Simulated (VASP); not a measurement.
# TiN in VASP: single point with PBE+D3(BJ)

Aim: the single point of TiN with PBE+D3(BJ).

Everything below comes from runs of VASP 6.6.1. Logs are shortened: lines on timing, memory, paths and dates and some standing lists are left out, and cuts for length are marked.

## 1. The cell of the first run

The cell holds a slab with vacuum, 16 atoms: a = 6.231 Å, b = 6.231 Å, c = 25.172 Å, α = 90.00°, β = 90.00°, γ = 120.00°.

## 2. Single point, PBE+D3(BJ)

The input, INCAR:

```
SYSTEM = TiN
  PREC = Accurate
  ENCUT = 520
  EDIFF = 1E-6
  ISMEAR = 1
  SIGMA = 0.1
  LREAL = .FALSE.
  LASPH = .TRUE.
  NELM = 120
  ALGO = Normal
  ISIF = 2
  LWAVE = .FALSE.
  LCHARG = .FALSE.
  LDIPOL = .TRUE.
  IDIPOL = 3
  DIPOL = 0.5 0.5 0.680
  GGA = PE
  IVDW = 12
  NBANDS = 82
  GGA_COMPAT = .FALSE.
  NELMDL = -8
```

The input, KPOINTS:

```
regular mesh
0
G
  6 6 1
  0 0 0
```

The input, POSCAR:

```
TiN
1.0
    0.0000000290      6.2309513820      0.0000000000
   -5.3961622011     -3.1154756659      0.0000000000
    0.0000000000      0.0000000000     25.1717616246
Ti N
8 8
Direct
    0.3333333333      0.3333333333      0.6136309702
    0.3323796440      0.8392476036      0.6154875465
    0.8402012930      0.3342870227      0.6154875465
    0.8274190630      0.8264653737      0.6154875465
    0.6663788393      0.4980642288      0.7141875325
    0.6666666667      1.0000000000      0.7146647419
    0.1686024379      0.5016479438      0.7141875325
    0.1650187228      1.0002878274      0.7141875325
    0.4948370914      0.6673546419      0.6510365171
    0.5058508839      0.1718295753      0.6510365171
    0.0000000000      0.6666666667      0.6511608595
   -0.0006879753      0.1608157828      0.6510365171
    0.8328545771      0.8322667199      0.7415250982
    0.8343999467      0.3339211905      0.7415250982
    0.3327454762      0.8338120896      0.7415250982
    0.3333333333      0.3333333333      0.7413176848
```

Potentials or basis: VASP PAW PBE potentials, release 64 (Ti_sv, N).

Launch:

```console
cat potpaw_PBE.64/Ti_sv/POTCAR potpaw_PBE.64/N/POTCAR > POTCAR
mpirun -np 1 vasp_std > vasp.out
```

OUTCAR:

```text
SYSTEM = TiN
   PREC = Accurate
   ENCUT = 520
   EDIFF = 1E-6
   ISMEAR = 1
   LREAL = .FALSE.
   LASPH = .TRUE.
   NELM = 120
   ISIF = 2
   GGA = PE
   IVDW = 12
   NELMDL = -8
 IVDW          = 12

 ion  position               nearest neighbor table
   1  0.333  0.333  0.614-  12 2.03   9 2.03  10 2.03
   2  0.332  0.839  0.615-  10 2.01  11 2.01   9 2.01
   3  0.840  0.334  0.615-  12 2.01  11 2.01  10 2.01
   4  0.827  0.826  0.615-   9 2.01  11 2.01  12 2.01
   5  0.666  0.498  0.714-  14 1.92  16 1.92  13 1.93
   6  0.667  0.000  0.715-  15 1.92  13 1.92  14 1.92
[... 8 lines left out ...]
  15  0.333  0.834  0.742-   7 1.92   6 1.92   8 1.93
  16  0.333  0.333  0.741-   7 1.92   8 1.92   5 1.92

  LATTYP: Found a hexagonal cell.
 ALAT       =     6.2309513820
 C/A-ratio  =     4.0397942596

  Lattice vectors:

 A1 = (   0.0000000290,   6.2309513820,   0.0000000000)
 A2 = (  -5.3961622011,  -3.1154756659,   0.0000000000)
 A3 = (   0.0000000000,   0.0000000000,  25.1717616246)

Analysis of symmetry for initial positions (statically):
=====================================================================
 Subroutine PRICEL returns:
 Original cell was already a primitive cell.

 Routine SETGRP: Setting up the symmetry group for a
 hexagonal supercell.

 Subroutine GETGRP returns: Found  3 space group operations
 (whereof  1 operations were pure point group operations)
 out of a pool of 24 trial point group operations.

The static configuration has the point symmetry C_1 .
 The point group associated with its full space group is C_3 .

Analysis of symmetry for dynamics (positions and initial velocities):
=====================================================================
 Subroutine PRICEL returns:
 Original cell was already a primitive cell.

 Routine SETGRP: Setting up the symmetry group for a
 hexagonal supercell.

 Subroutine GETGRP returns: Found  3 space group operations
 (whereof  1 operations were pure point group operations)
 out of a pool of 24 trial point group operations.

The dynamic configuration has the point symmetry C_1 .
 The point group associated with its full space group is C_3 .

 Subroutine INISYM returns: Found  3 space group operations
 (whereof  1 operations are pure point group operations),
 and found     1 'primitive' translations

----------------------------------------------------------------------------------------
[... 116 lines left out ...]
   NUPDOWN=      -1.0000    fix difference up-down
   EMIN   =  10.00;   EMAX   =-10.00  energy-range for DOS
   EFERMI =   0.00;   METHOD = LEGACY
   ISMEAR =     1;   SIGMA  =   0.10  broadening in eV -4-tet -1-fermi 0-gaus
   EFERMI_NEDOS =   21; number of points for ismear=-14 and -15
   IALGO  =     38    algorithm
   IMIX   =      4    mixing-type and parameters
     AMIX     =   0.40;   BMIX     =  1.00
     AMIX_MAG =   1.60;   BMIX_MAG =  1.00
  volume/ion in A,a.u.               =      52.90       356.97
  Fermi-wavevector in a.u.,A,eV,Ry     =   0.890028  1.681908 10.777843  0.792149
  Thomas-Fermi vector in A             =   2.011665
   LORBIT       =      0    0 simple, 1 ext, 2 COOP (PROOUT), +10 PAW based schemes
   GGA     = PE    functional components
   LHFCALC =     F    Hartree Fock is set to
   AEXX    =    0.0000 exact exchange contribution
   IVDW    =    12    specifies the selected vdW correction
   LEPSILON=     F    determine dielectric tensor
   LRPA    =     F    only Hartree local field effects (RPA)
 non-spin polarized calculation
 Methfessel and Paxton  Order N= 1 SIGMA  =   0.10
  energy-cutoff  :      520.00
  volume of cell :      846.36
 maximum number of plane-waves:     22844
 NGX is ok and might be reduce to    48
   NGX = 23   NGY = 23   NGZ = 93

 dipolmoment           0.000000      0.000000     -0.493523 electrons x Angstroem

 number of electron     136.0000001 magnetization

 dipolmoment           0.000000      0.000000      0.207938 electrons x Angstroem

 Free energy of the ion-electron system (eV)
  ---------------------------------------------------
  ext. energy  EPLUGINS =         0.00000000
  ---------------------------------------------------
  free energy    TOTEN  =      -143.42845768 eV

  energy without entropy =     -143.44616739  energy(sigma->0) =     -143.43436092

 E-fermi :  -2.1334     XC(G=0):  -3.2312

 val. band max:       -2.1655094525   @ k =   0.0000   0.0000   0.0000
 cond. band min:      -2.0632657566   @ k =   0.3333   0.3333   0.0000
 fundamental gap:      0.1022436959
 Fermi energy:        -2.1334338615

 k-point     1 :       0.0000    0.0000    0.0000
  band No.  band energies     occupation
      1     -59.8241      2.00000
      2     -59.7823      2.00000
      3     -59.7781      2.00000
      4     -59.7781      2.00000
      5     -59.5710      2.00000
      6     -59.5301      2.00000
[... 653 lines left out ...]
     79      -0.8453     -0.00000
     80      -0.7789     -0.00000
 [bands above 80 left out]

------------------------ aborting loop because EDIFF is reached ----------------------------------------

 vacuum level on the upper side and lower side of the slab       (xc-potential included)         0.404        -0.674

 Edisp (eV)   -3.95038

 E8    (eV) :    -1.7467

  FORCE on cell =-STRESS in cart. coord.  units (eV):
  Direction    XX          YY          ZZ          XY          YZ          ZX
  --------------------------------------------------------------------------------------
  -------------------------------------------------------------------------------------
  Total     -10.19434   -10.19434    -1.75101     0.00000     0.00000     0.00000
  in kB     -19.29821   -19.29821    -3.31471     0.00000     0.00000     0.00000
  external pressure =      -13.97 kB  Pullay stress =        0.00 kB

 VOLUME and BASIS-vectors are now :
 -----------------------------------------------------------------------------
  energy-cutoff  :      520.00
  volume of cell :      846.36
      direct lattice vectors                 reciprocal lattice vectors
     0.000000029  6.230951382  0.000000000    -0.092658445  0.160489136  0.000000000
    -5.396162201 -3.115475666  0.000000000    -0.185316891  0.000000001  0.000000000
     0.000000000  0.000000000 25.171761625     0.000000000  0.000000000  0.039727057

 POSITION                                       TOTAL-FORCE (eV/Angst)
 -----------------------------------------------------------------------------------
     -1.79872      1.03849     15.44617        -0.000000      0.000000      0.922953
     -4.52872     -0.54361     15.49291         0.119852      0.201308      0.557678
     -1.80387      4.19379     15.49291         0.114412     -0.204449      0.557678
     -4.45974      2.58078     15.49291        -0.234264      0.003141      0.557678
     -2.68764      2.60047     17.97736         0.018885     -0.022374     -0.093184
      0.00000      4.15397     17.98937        -0.000000      0.000000     -0.124287
[... 8 lines left out ...]
     -4.49939     -0.52440     18.66549        -0.025449      0.014959      0.142533
     -1.79872      1.03849     18.66027         0.000000      0.000000      0.194674
 -----------------------------------------------------------------------------------
    total drift:                               -0.000002     -0.000001      0.001150

  FREE ENERGIE OF THE ION-ELECTRON SYSTEM (eV)
  ---------------------------------------------------
  free  energy   TOTEN  =      -147.3788418868 eV

  energy  without entropy=     -147.3965515968  energy(sigma->0) =     -147.38474512

 vacuum level on the upper side and lower side of the slab         3.441         2.337
```

Run time: 55 min. Hardware: 1 thread of Intel Xeon 8259CL, shared host; peak memory 1 GiB.

What came out:

```yaml
Free_energy: -147.3788 eV
Largest_force: 0.923 eV/Å
Band_gap_on_the_k_mesh: 0.10 eV
Dispersion_energy_per_atom: -0.247 eV
```

Forces on the atoms (eV/Å):
```
Ti   0.000  0.000  0.923
Ti   0.120  0.201  0.558
Ti   0.114 -0.204  0.558
Ti  -0.234  0.003  0.558
Ti   0.019 -0.022 -0.093
Ti   0.000  0.000 -0.124
Ti   0.010  0.028 -0.093
Ti  -0.029 -0.005 -0.093
N    0.103  0.165 -0.730
N    0.092 -0.172 -0.730
N    0.000  0.000 -0.623
N   -0.195  0.007 -0.730
N    0.000 -0.030  0.143
N    0.026  0.015  0.143
N   -0.025  0.015  0.143
N    0.000  0.000  0.195
```

Levels at points of the mesh, in eV from the valence-band top:
```tsv
k point	band 64	band 65	band 66	band 67	band 68	band 69	band 70	band 71	band 72	band 73
(0.00, 0.00, 0.00)	-2.10	-0.61	0.00	0.00	0.00	0.62	0.62	0.85	0.89	0.89
(0.50, 0.00, 0.00)	-2.23	-0.29	-0.28	-0.11	-0.10	0.24	0.28	0.45	0.46	0.80
```
